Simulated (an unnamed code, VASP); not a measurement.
## Two plane-wave programs on AlN

```
CELL_PARAMETERS angstrom
-3.11356 0.00000 0.00000
0.00000 5.39284 0.00000
1.55678 -2.69642 -4.98335
ATOMIC_POSITIONS crystal
Al 0.02186 0.32897 0.99849
Al 0.52186 0.82897 0.99849
Al 0.22664 0.91952 0.49849
Al 0.72664 0.41952 0.49849
N 0.78805 0.13380 0.61650
N 0.28805 0.63380 0.61650
N 0.07845 0.73271 0.11650
N 0.57845 0.23271 0.11650
```

Change from the starting cell: mode 4 frozen in at -0.070 Å and mode 15 at -0.042 Å (largest displacements).

Alike in both runs: task single point; functional PBEsol; k mesh 8 × 8 × 8; occupations gaussian, width 0.05 eV; no spin polarisation.

```csv
,VASP,unnamed code
version,VASP 6.6.1,unnamed code
potentials or method,"VASP PAW PBE potentials, release 64 (Al, N)","scalar-relativistic, plane waves, PAW"
plane-wave cutoff (eV),520,520
valence electrons in the cell,32,32
```

```csv
,VASP,unnamed code,unnamed code less VASP
gap on the k mesh at the Fermi level (eV),4.04,4.03,-0.016
least direct gap on the mesh (eV),4.04,4.03,-0.016
pressure (GPa),0.4,0.4,-0.02
"traceless stress, the component that is largest in VASP (GPa)",4.38,4.31,-0.066
rms of the force components (eV/Å),0.501,0.497,-0.0041
```

VASP's potentials were made for PBE, not for PBEsol, and the unnamed code warns of the same on its side. Atom by atom the forces differ by 0.004 eV/Å (rms over components). With one functional, cell and mesh, what is left measures potentials, basis and numerics.

Cost of the runs:

|  | VASP | unnamed code |
| --- | --- | --- |
| wall time | not given | 15 s |
| run on | 1 core | 2 threads |
| processor | Intel Xeon 8259CL | Arm Neoverse V1 |
| launch command | `mpirun -np 1 vasp_std > vasp.out` | `dft run input.yaml --threads 2 --pin off --max-ram 4096MiB --backend cpu --events-out ev --progress --plain --runs-dir out` |

Each run was timed once on a shared host, so it is rough. A time includes anything else that the run computed. The unnamed code was a development build. These times show the scale of the cost.
